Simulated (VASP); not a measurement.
# BCl2 in VASP: single point with PBE

Aim: the single point of BCl2 with PBE.

Program: VASP 6.6.1. These are calculated values, not measurements. Logs are shortened: lines on timing, memory, paths and dates and some standing lists are left out, and cuts for length are marked.

## 1. The cell of the first run

The cell holds a sheet with vacuum, 3 atoms: a = 4.258 Å, b = 4.258 Å, c = 23.800 Å, α = 90.00°, β = 90.00°, γ = 90.00°.

The cell was generated, and may not be a known phase.

## 2. Single point, PBE

INCAR reads:

```
  PREC = Accurate
  ENCUT = 420
  EDIFF = 1E-6
  ISMEAR = 0
  SIGMA = 0.1
  LREAL = False
  LASPH = True
  NELM = 120
  ALGO = Normal
  ISIF = 2
  LWAVE = False
  LCHARG = False
  LDIPOL = True
  IDIPOL = 3
  DIPOL = 0.5 0.5 0.294
  GGA = PE
  NBANDS = 16
  GGA_COMPAT = False
  NELMDL = -8
```

KPOINTS reads:

```
Automatic mesh
0
Gamma
  12 12 1
```

POSCAR reads:

```
BCl2
1.0
    4.2580261147      0.0000000000      0.0000000000
    0.0000000000      4.2580261147      0.0000000000
    0.0000000000      0.0000000000     23.8000000000
B Cl
1 2
Direct
    0.5000000000      0.5000000000      0.2941176471
    0.5000000000      0.0000000000      0.2941176471
    0.0000000000      0.5000000000      0.2941176471
```

Potentials or basis: VASP PAW PBE potentials, release 64 (B, Cl).

Launch:

```console
> cat potpaw_PBE.64/B/POTCAR potpaw_PBE.64/Cl/POTCAR > POTCAR
> mpirun -np 1 vasp_std > vasp.out
```

OUTCAR:

```text
PREC = Accurate
   ENCUT = 420
   EDIFF = 1E-6
   ISMEAR = 0
   LREAL = False
   LASPH = True
   NELM = 120
   ISIF = 2
   GGA = PE
   NELMDL = -8

 ion  position               nearest neighbor table
   1  0.500  0.500  0.294-   2 2.13   3 2.13   2 2.13   3 2.13
   2  0.500  0.000  0.294-   1 2.13   1 2.13
   3  0.000  0.500  0.294-   1 2.13   1 2.13

  LATTYP: Found a simple tetragonal cell.
 ALAT       =     4.2580261147
 C/A-ratio  =     5.5894443479

  Lattice vectors:

 A1 = (   4.2580261147,   0.0000000000,   0.0000000000)
 A2 = (   0.0000000000,   4.2580261147,   0.0000000000)
 A3 = (   0.0000000000,   0.0000000000,  23.8000000000)

Analysis of symmetry for initial positions (statically):
=====================================================================
 Subroutine PRICEL returns:
 Original cell was already a primitive cell.

 Routine SETGRP: Setting up the symmetry group for a
 simple tetragonal supercell.

 Subroutine GETGRP returns: Found 16 space group operations
 (whereof  8 operations were pure point group operations)
 out of a pool of 16 trial point group operations.

The static configuration has the point symmetry C_4v.
 The point group associated with its full space group is D_4h.

Analysis of symmetry for dynamics (positions and initial velocities):
=====================================================================
 Subroutine PRICEL returns:
 Original cell was already a primitive cell.

 Routine SETGRP: Setting up the symmetry group for a
 simple tetragonal supercell.

 Subroutine GETGRP returns: Found 16 space group operations
 (whereof  8 operations were pure point group operations)
 out of a pool of 16 trial point group operations.

The dynamic configuration has the point symmetry C_4v.
 The point group associated with its full space group is D_4h.

 Subroutine INISYM returns: Found 16 space group operations
 (whereof  8 operations are pure point group operations),
 and found     1 'primitive' translations

----------------------------------------------------------------------------------------

                                     Primitive cell

  volume of cell :     431.5127

  direct lattice vectors                    reciprocal lattice vectors
     4.258026115  0.000000000  0.000000000     0.234850603  0.000000000  0.000000000
     0.000000000  4.258026115  0.000000000     0.000000000  0.234850603  0.000000000
     0.000000000  0.000000000 23.800000000     0.000000000  0.000000000  0.042016807

  length of vectors
     4.258026115  4.258026115 23.800000000     0.234850603  0.234850603  0.042016807

  position of ions in fractional coordinates (direct lattice)
     0.500000000  0.500000000  0.294117647
     0.500000000  0.000000000  0.294117647
     0.000000000  0.500000000  0.294117647

  ion indices of the primitive-cell ions
   primitive index   ion index
                 1           1
                 2           2
                 3           3

----------------------------------------------------------------------------------------

 KPOINTS: Automatic mesh

Automatic generation of k-mesh.
 Grid dimensions read from file:
 generate k-points for:   12   12    1

 Generating k-lattice:

  Cartesian coordinates                     Fractional coordinates (reciprocal lattice)
     0.019570884  0.000000000  0.000000000     0.083333333  0.000000000  0.000000000
     0.000000000  0.019570884  0.000000000     0.000000000  0.083333333  0.000000000
     0.000000000  0.000000000  0.042016807     0.000000000  0.000000000  1.000000000

  Length of vectors
     0.019570884  0.019570884  0.042016807

  Shift w.r.t. Gamma in fractional coordinates (k-lattice)
     0.000000000  0.000000000  0.000000000

 Subroutine IBZKPT returns following result:
 ===========================================

 Found     28 irreducible k-points:

 Following reciprocal coordinates:
            Coordinates               Weight
  0.000000  0.000000  0.000000      1.000000
  0.083333  0.000000  0.000000      4.000000
  0.166667  0.000000  0.000000      4.000000
  0.250000  0.000000  0.000000      4.000000
  0.333333  0.000000  0.000000      4.000000
  0.416667  0.000000  0.000000      4.000000
[... 16 lines left out ...]
  0.333333  0.333333  0.000000      4.000000
  0.416667  0.333333  0.000000      8.000000
 [... further k-points ...]
   k-points           NKPTS =     28   k-points in BZ     NKDIM =     28   number of bands    NBANDS=     16
   number of dos      NEDOS =    301   number of ions     NIONS =      3
   total plane-waves  NPLWV = 125440
   dimension x,y,z NGX =    28 NGY =   28 NGZ =  160
   dimension x,y,z NGXF=    56 NGYF=   56 NGZF=  320
   ions per type =               1   2
   NGX,Y,Z   is equivalent  to a cutoff of  10.93, 10.93, 11.18 a.u.
   NGXF,Y,Z  is equivalent  to a cutoff of  21.86, 21.86, 22.35 a.u.
 SYSTEM =  unknown system
   PREC   = accura    normal or accurate (medium, high low for compatibility)
   ISTART =      0    job   : 0-new  1-cont  2-samecut
   ICHARG =      2    charge: 1-file 2-atom 10-const
   ISPIN  =      1    spin polarized calculation?
   LNONCOLLINEAR =      F non collinear calculations
   LSORBIT =      F    spin-orbit coupling
   LASPH  =      T    aspherical Exc in radial PAW
   ENCUT  =  420.0 eV  30.87 Ry    5.56 a.u.   7.12  7.12 39.77*2*pi/ulx,y,z
   NELM   =    120;   NELMIN=  2; NELMDL= -8     # of ELM steps
   EDIFF  = 0.1E-05   stopping-criterion for ELM
   LREAL  =      F    real-space projection
   EDIFFG = 0.1E-04   stopping-criterion for IOM
   NSW    =      0    number of steps for IOM
   IBRION =     -1    ionic relax: 0-MD 1-quasi-New 2-CG
   NFREE  =      0    steps in history (QN), initial steepest desc. (CG)
   ISIF   =      2    stress and relaxation
   ISYM   =      2    0-nonsym 1-usesym 2-fastsym
   POTIM  = 0.5000    time-step for ionic-motion
   TEBEG  =    0.0;   TEEND  =   0.0 temperature during run
   PSTRESS=    0.0 pullay stress
   NELECT =      17.0000    total number of electrons
   NUPDOWN=      -1.0000    fix difference up-down
   EMIN   =  10.00;   EMAX   =-10.00  energy-range for DOS
   EFERMI =   0.00;   METHOD = LEGACY
   ISMEAR =     0;   SIGMA  =   0.10  broadening in eV -4-tet -1-fermi 0-gaus
   EFERMI_NEDOS =   21; number of points for ismear=-14 and -15
   IALGO  =     38    algorithm
   IMIX   =      4    mixing-type and parameters
     AMIX     =   0.40;   BMIX     =  1.00
     AMIX_MAG =   1.60;   BMIX_MAG =  1.00
  volume/ion in A,a.u.               =     143.84       970.66
  Fermi-wavevector in a.u.,A,eV,Ry     =   0.557049  1.052670  4.221934  0.310303
  Thomas-Fermi vector in A             =   1.591478
   LORBIT       =      0    0 simple, 1 ext, 2 COOP (PROOUT), +10 PAW based schemes
   GGA     = PE    functional components
   LHFCALC =     F    Hartree Fock is set to
   AEXX    =    0.0000 exact exchange contribution
   IVDW    =     0    specifies the selected vdW correction
   LEPSILON=     F    determine dielectric tensor
   LRPA    =     F    only Hartree local field effects (RPA)
 non-spin polarized calculation
 Gauss-broadening in eV      SIGMA  =   0.10
  energy-cutoff  :      420.00
  volume of cell :      431.51
 maximum number of plane-waves:      8472
   NGX = 15   NGY = 15   NGZ = 79

 dipolmoment           0.000000      0.000000     -0.000000 electrons x Angstroem

 number of electron      16.9999997 magnetization

 dipolmoment           0.000000      0.000000      0.000001 electrons x Angstroem

 Free energy of the ion-electron system (eV)
  ---------------------------------------------------
  ext. energy  EPLUGINS =         0.00000000
  ---------------------------------------------------
  free energy    TOTEN  =        -8.71177966 eV

  energy without entropy =       -8.70752179  energy(sigma->0) =       -8.70965073

 E-fermi :  -4.1102     XC(G=0):  -1.5991

 val. band max:       -4.2382647884   @ k =   0.3333   0.1667   0.0000
 cond. band min:      -4.0852488781   @ k =   0.3333   0.2500   0.0000
 fundamental gap:      0.1530159103
 Fermi energy:        -4.1102469931

 k-point     1 :       0.0000    0.0000    0.0000
  band No.  band energies     occupation
      1     -20.8947      2.00000
      2     -18.7704      2.00000
      3     -11.0065      2.00000
      4     -11.0065      2.00000
      5      -8.7465      2.00000
      6      -7.4138      2.00000
[... 8 lines left out ...]
     15       2.0635      0.00000
     16       3.2505      0.00000

 k-point     2 :       0.0833    0.0000    0.0000
  band No.  band energies     occupation
      1     -20.8653      2.00000
      2     -18.8150      2.00000
      3     -11.0551      2.00000
      4     -10.9841      2.00000
      5      -8.7118      2.00000
      6      -7.3102      2.00000
[... 8 lines left out ...]
     15       2.1232      0.00000
     16       3.2980      0.00000

 k-point     3 :       0.1667    0.0000    0.0000
  band No.  band energies     occupation
      1     -20.7780      2.00000
      2     -18.9434      2.00000
      3     -11.1695      2.00000
      4     -10.9208      2.00000
      5      -8.6095      2.00000
      6      -7.1305      2.00000
[... 8 lines left out ...]
     15       2.2969      0.00000
     16       3.4434      0.00000

 k-point     4 :       0.2500    0.0000    0.0000
  band No.  band energies     occupation
      1     -20.6363      2.00000
      2     -19.1410      2.00000
      3     -11.2936      2.00000
      4     -10.8282      2.00000
      5      -8.4459      2.00000
      6      -7.0874      2.00000
[... 8 lines left out ...]
     15       2.2516      0.00000
     16       2.6431      0.00000

 k-point     5 :       0.3333    0.0000    0.0000
  band No.  band energies     occupation
      1     -20.4461      2.00000
      2     -19.3867      2.00000
      3     -11.3910      2.00000
      4     -10.7272      2.00000
      5      -8.2337      2.00000
      6      -7.1546      2.00000
[... 8 lines left out ...]
     15       2.6317      0.00000
     16       3.0220      0.00000

 k-point     6 :       0.4167    0.0000    0.0000
  band No.  band energies     occupation
      1     -20.2183      2.00000
      2     -19.6548      2.00000
      3     -11.4496      2.00000
      4     -10.6465      2.00000
      5      -8.0029      2.00000
      6      -7.2366      2.00000
[... 8 lines left out ...]
     15       2.9680      0.00000
     16       3.0957      0.00000
[... 267 lines left out ...]
 k-point    21 :       0.4167    0.2500    0.0000
  band No.  band energies     occupation
      1     -20.0790      2.00000
      2     -19.6732      2.00000
      3     -13.1296      2.00000
      4      -8.5172      2.00000
      5      -8.3390      2.00000
      6      -7.7506      2.00000
[... 8 lines left out ...]
     15       3.1132      0.00000
     16       3.4302      0.00000

 k-point    22 :       0.5000    0.2500    0.0000
  band No.  band energies     occupation
      1     -19.9177      2.00000
      2     -19.8335      2.00000
      3     -13.1902      2.00000
      4      -8.5755      2.00000
      5      -8.2310      2.00000
      6      -7.6137      2.00000
[... 8 lines left out ...]
     15       2.8983      0.00000
     16       3.4777      0.00000

 k-point    23 :       0.3333    0.3333    0.0000
  band No.  band energies     occupation
      1     -20.1336      2.00000
      2     -19.5835      2.00000
      3     -13.3197      2.00000
      4      -8.6293      2.00000
      5      -7.9968      2.00000
      6      -7.7837      2.00000
[... 8 lines left out ...]
     15       2.9966      0.00000
     16       3.3641      0.00000

 k-point    24 :       0.4167    0.3333    0.0000
  band No.  band energies     occupation
      1     -19.9895      2.00000
      2     -19.6997      2.00000
      3     -13.5485      2.00000
      4      -8.8134      2.00000
      5      -7.5910      2.00000
      6      -7.5370      2.00000
[... 8 lines left out ...]
     15       3.5124      0.00000
     16       3.6499      0.00000

 [... further k-points ...]

------------------------ aborting loop because EDIFF is reached ----------------------------------------

 vacuum level on the upper side and lower side of the slab       (xc-potential included)        -0.007        -0.007

  FORCE on cell =-STRESS in cart. coord.  units (eV):
  Direction    XX          YY          ZZ          XY          YZ          ZX
  --------------------------------------------------------------------------------------
  -------------------------------------------------------------------------------------
  Total       -0.0481698     -0.0481698     -0.0349295      0.0000000     -0.0000000      0.0000000
  in kB       -0.1788513     -0.1788513     -0.1296909      0.0000000     -0.0000000      0.0000000
  external PRESSURE =      -0.1624645 kB  Pullay stress =       0.0000000 kB

 VOLUME and BASIS-vectors are now :
 -----------------------------------------------------------------------------
  energy-cutoff  :      420.00
  volume of cell :      431.51
      direct lattice vectors                 reciprocal lattice vectors
     4.258026115  0.000000000  0.000000000     0.234850603  0.000000000  0.000000000
     0.000000000  4.258026115  0.000000000     0.000000000  0.234850603  0.000000000
     0.000000000  0.000000000 23.800000000     0.000000000  0.000000000  0.042016807

 POSITION                                       TOTAL-FORCE (eV/Angst)
 -----------------------------------------------------------------------------------
      2.12901      2.12901      7.00000        -0.000000     -0.000000      0.000000
      2.12901      0.00000      7.00000         0.000000     -0.000000     -0.000000
      0.00000      2.12901      7.00000         0.000000      0.000000      0.000000
 -----------------------------------------------------------------------------------
    total drift:                                0.000000      0.000000      0.000087

  FREE ENERGIE OF THE ION-ELECTRON SYSTEM (eV)
  ---------------------------------------------------
  free  energy   TOTEN  =        -8.7117796624 eV

  energy  without entropy=       -8.7075217948  energy(sigma->0) =       -8.70965073

 vacuum level on the upper side and lower side of the slab         1.058         1.058
```

It took 2.7 min on 1 thread of Intel Xeon (Emerald Rapids), shared host; peak memory 0.4 GiB.

Results:

```
Free energy            : -8.7118 eV
Band gap on the k mesh : zero (an odd number of electrons rules out a gap without spin polarisation)
```

Caveat: an odd number of electrons without spin polarisation forces a metal; a magnetic or distorted state may lie lower.

The gap in the log of VASP goes by the Fermi energy; the results here count the filled bands.